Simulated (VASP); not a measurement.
# Al16NiO24 (a cell with a defect) in VASP: notebook, part 2 of 2

VASP 6.6.1.

## Step 3: Single point, PBE, collinear spin, ferromagnetic start

INCAR reads:

```
PREC = Accurate ; ENCUT = 520
EDIFF = 1E-6 ; ISMEAR = -1
SIGMA = 0.01 ; LREAL = Auto
LASPH = T ; NELM = 200
ALGO = Normal ; ISIF = 2
LWAVE = F ; LCHARG = F
ISPIN = 2 ; MAGMOM = 0 0 0 0 0 0 0 0 0 0 0 0 0 0 0 0 0 0 0.04 0 0 0.04 0 0 0 0 0 0 0 0 0 0 0 0 0.04 0.04 0 0 0 0 0.92
LORBIT = 11 ; NUPDOWN = 1.0
LMAXMIX = 4 ; GGA = PE
NBANDS = 131 ; NELECT = 201.0
GGA_COMPAT = F
```

KPOINTS reads:

```
Automatic mesh
0
Gamma
  1 1 1
```

POSCAR reads:

```
Al16NiO24
1.0
    2.4039417600      1.3879164200      4.3742070900
   -4.8078835200      2.7758328500      8.7484141900
    0.0000000000     -5.5516656900      8.7484141900
Al O Ni
16 24 1
Direct
    0.6445041576      0.3200168856      0.3313789946
    0.8544747962      0.4265704651      0.4269894492
    0.1518041565      0.0708172956      0.0738494674
    0.3562880115      0.1678394172      0.1846765754
    0.6466280124      0.3175356543      0.8126710072
    0.8418779898      0.4081148256      0.9186013229
    0.1467192120      0.0704839163      0.5763531099
    0.3535079713      0.1733290339      0.6767809043
    0.6470048424      0.8258112149      0.3250277853
    0.8537808306      0.9287049546      0.4254910986
    0.1570181130      0.5929714234      0.0817774304
    0.3543218114      0.6816714829      0.1882411162
    0.6446111326      0.8307065971      0.8181408657
    0.8474484666      0.9291968983      0.9273478514
    0.1459625268      0.5727694674      0.5745330225
    0.3550759577      0.6793410172      0.6705359409
    0.4439578902      0.0219076382      0.3822492143
    0.9461296747      0.1316069498      0.2716869992
    0.0650956109      0.3676517137      0.2296421093
    0.7433079991      0.2139059793      0.0358976189
    0.2485622783      0.2838889308      0.4665775230
    0.5568789648      0.4763170764      0.1244109272
    0.4439774056      0.0212899976      0.8776169558
    0.9506990720      0.1239429706      0.7721598447
    0.0456176187      0.3715416233      0.7198886709
    0.7490868033      0.2142793352      0.5362716612
    0.2669337979      0.2688636654      0.9465081653
    0.5481003929      0.4781466028      0.6205021524
    0.4520435552      0.5215141086      0.3807564046
    0.9533204200      0.6283042522      0.2809523610
    0.0498352459      0.8753157078      0.2293831035
    0.7331935807      0.7310869258      0.0518178537
    0.2509694090      0.7849793163      0.4656464660
    0.5557621293      0.9783140101      0.1239587968
    0.4431886353      0.5238095918      0.8771157095
    0.9358980912      0.6301859471      0.7740328373
    0.0543934555      0.8679922439      0.7295084733
    0.7517193020      0.7152616611      0.5352824601
    0.2553087746      0.7863850504      0.9653950471
    0.5569010911      0.9769878164      0.6197159531
    1.0055902713      0.4950437555      0.0031896498
```

Potentials or basis: VASP PAW PBE potentials, release 64 (Al, O, Ni).

Started as:

```
$ cat potpaw_PBE.64/Al/POTCAR potpaw_PBE.64/O/POTCAR potpaw_PBE.64/Ni/POTCAR > POTCAR
$ mpirun -np 1 vasp_gam > vasp.out
```

OUTCAR:

```text
PREC = Accurate
   ENCUT = 520
   EDIFF = 1E-6
   ISMEAR = -1
   LREAL = Auto
   LASPH = T
   NELM = 200
   ISIF = 2
   ISPIN = 2
   LORBIT = 11
   NUPDOWN = 1.0
   GGA = PE
   NELECT = 201.0

 ion  position               nearest neighbor table
   1  0.645  0.320  0.331-  21 1.82  18 1.85  22 1.93  29 1.97  26 2.00  19 2.03   2 2.69   8 2.77
                            41 2.82   4 2.85  12 2.88  10 3.20   2 3.23
   2  0.854  0.427  0.427-  21 1.83  28 1.86  30 1.91  29 1.95  19 1.97  26 2.06   1 2.69  11 2.81
                            15 2.83   7 2.85   5 3.12   1 3.23   9 3.26
   3  0.152  0.071  0.074-  23 1.87  31 1.87  20 1.88  27 1.93  18 1.99  34 1.99   4 2.71   6 2.74
                            14 2.78  10 2.81  12 3.15   4 3.24   8 3.25
   4  0.356  0.168  0.185-  20 1.83  17 1.85  19 1.88  34 1.92  18 1.95  27 2.28   3 2.71   9 2.74
                            41 2.82   1 2.85   5 2.96   7 3.20   3 3.24
   5  0.647  0.318  0.813-  27 1.81  24 1.81  28 1.85  25 1.99  35 2.09  20 2.15   6 2.57   8 2.81
                            41 2.83  16 2.88   4 2.96   2 3.12  14 3.14   6 3.31
   6  0.842  0.408  0.919-  25 1.86  20 1.86  35 1.87  27 1.91  22 2.04  36 2.07  41 2.22   5 2.57
                             3 2.74  15 2.80  11 2.87   5 3.31   8 3.36
   7  0.147  0.070  0.576-  26 1.85  17 1.85  37 1.91  24 1.94  40 1.98  21 2.06   8 2.68  14 2.81
[... 557 lines left out ...]
      direct lattice vectors                 reciprocal lattice vectors
     2.403941760  1.387916420  4.374207090     0.207991728  0.120084080  0.076204287
    -4.807883520  2.775832850  8.748414190    -0.103995864  0.060042040  0.038102144
     0.000000000 -5.551665690  8.748414190    -0.000000000 -0.120084080  0.038102144

 POSITION                                       TOTAL-FORCE (eV/Angst)
 -----------------------------------------------------------------------------------
      0.01075     -0.05687      8.51788         0.000132     -0.002474     -0.009046
      0.00321     -0.00047     11.20495        -0.002393     -0.005407      0.015804
      0.02445     -0.00272      1.92963        -0.004278     -0.000401     -0.007205
      0.04954     -0.06487      4.64243         0.008097     -0.002064      0.008996
      0.02778     -2.73279     12.71600         0.000027     -0.006704     -0.009137
      0.06166     -2.79845     15.28921         0.000800      0.003308     -0.015451
[... 33 lines left out ...]
     -3.35849      0.04443     16.40463         0.006219     -0.000046      0.001683
     -2.36667      1.36421      4.38321        -0.004629      0.003266      0.004731
 -----------------------------------------------------------------------------------
    total drift:                               -0.004705     -0.002752      0.007357

  FREE ENERGIE OF THE ION-ELECTRON SYSTEM (eV)
  ---------------------------------------------------
  free  energy   TOTEN  =      -305.7878255201 eV

  energy  without entropy=     -305.7878255201  energy(sigma->0) =     -305.78782552

 total charge

# of ion       s       p       d       tot
------------------------------------------
    1        0.306   0.384   0.000   0.690
    2        0.305   0.384   0.000   0.689
    3        0.306   0.386   0.000   0.692
    4        0.310   0.390   0.000   0.700
    5        0.314   0.391   0.000   0.705
    6        0.320   0.409   0.000   0.729
[... 33 lines left out ...]
   40        1.543   3.646   0.000   5.189
   41        0.394   0.504   8.711   9.609
--------------------------------------------------
tot         42.363  93.949   8.711 145.022

 magnetization (x)

# of ion       s       p       d       tot
------------------------------------------
    1       -0.000  -0.000   0.000  -0.000
    2        0.001   0.001   0.000   0.001
    3       -0.000  -0.000   0.000  -0.000
    4       -0.000  -0.000   0.000  -0.001
    5       -0.000  -0.000   0.000  -0.000
    6       -0.001  -0.000   0.000  -0.002
[... 33 lines left out ...]
   40        0.000   0.000   0.000   0.000
   41       -0.001  -0.000   0.845   0.844
--------------------------------------------------
tot          0.006   0.134   0.845   0.985
```

OSZICAR:

```text
N       E                     dE             d eps       ncg     rms          rms(c)
DAV:   1     0.264431857565E+04    0.26443E+04   -0.10782E+05   524   0.163E+03
DAV:   2    -0.952927817224E+01   -0.26538E+04   -0.24768E+04   724   0.441E+02
[... 12 lines left out ...]
DAV:  15    -0.305787218088E+03    0.20542E-02   -0.18989E-02   784   0.590E-01    0.248E-01
DAV:  16    -0.305787761452E+03   -0.54336E-03   -0.22291E-03   736   0.193E-01    0.134E-01
DAV:  17    -0.305787807696E+03   -0.46244E-04   -0.48257E-04   744   0.872E-02    0.716E-02
DAV:  18    -0.305787825540E+03   -0.17845E-04   -0.17410E-04   696   0.633E-02    0.198E-02
DAV:  19    -0.305787824810E+03    0.73007E-06   -0.19857E-05   680   0.177E-02    0.102E-02
DAV:  20    -0.305787825520E+03   -0.70989E-06   -0.89185E-06   688   0.126E-02
   1 F= -.30578783E+03 E0= -.30578783E+03  d E =-.230419E-10  mag=     1.0000
```

Wall time 7.5 min (1 thread of Intel Xeon 8481C, shared host); peak memory 0.74 GiB.

What came out:

```
Free energy                                           : -305.7878 eV
Largest force                                         : 0.020 eV/Å
Net moment                                            : 1.00 μB per cell
Site moments                                          : Al -0.00, +0.00 (each value once); O +0.00, -0.00, +0.04 (each value once); Ni +0.84 μB
Valence electrons inside the program's atomic spheres : Al 0.69, 0.70, 0.73 (each value once); O 5.19, 5.17, 5.13, 5.18, 5.14, 5.20 (each value once); Ni 9.61
```

Forces on the atoms (eV/Å):
```
Al   0.000 -0.002 -0.009
Al  -0.002 -0.005  0.016
Al  -0.004  0.000 -0.007
Al   0.008 -0.002  0.009
Al   0.000 -0.007 -0.009
Al   0.001  0.003 -0.015
Al   0.005  0.002 -0.005
Al  -0.006  0.000  0.007
Al   0.005 -0.001 -0.011
Al  -0.002 -0.006  0.006
Al  -0.006 -0.008  0.018
Al  -0.001  0.004  0.012
Al  -0.007  0.004 -0.005
Al   0.003  0.003  0.006
Al   0.002  0.005 -0.018
Al   0.001  0.005  0.011
O   -0.006  0.002  0.002
O   -0.006  0.001 -0.002
O    0.000  0.005  0.000
O    0.001 -0.007 -0.006
O   -0.007  0.003 -0.006
O    0.005  0.002  0.002
O   -0.003  0.002 -0.002
O    0.003  0.003 -0.001
O    0.009  0.016  0.001
O    0.005 -0.002  0.004
O    0.010 -0.006  0.001
O   -0.002  0.001  0.000
O    0.003  0.003 -0.002
O   -0.007 -0.014  0.001
O   -0.002 -0.002  0.000
O   -0.012  0.002 -0.004
O   -0.004  0.002 -0.003
O    0.004  0.000 -0.003
O    0.002  0.007 -0.004
O   -0.003 -0.011  0.001
O    0.005 -0.002  0.001
O    0.006 -0.007  0.006
O    0.003  0.006  0.001
O    0.006  0.000  0.002
Ni  -0.005  0.003  0.005
```

Caveat: the k points lie up to 1.22 Å⁻¹ apart, too coarse for converged energies, forces and pressures; the cell carries a net charge on a neutralising background, which shifts energy and pressure; the total moment is fixed, so each spin has its own Fermi level and the state may be an excited one.
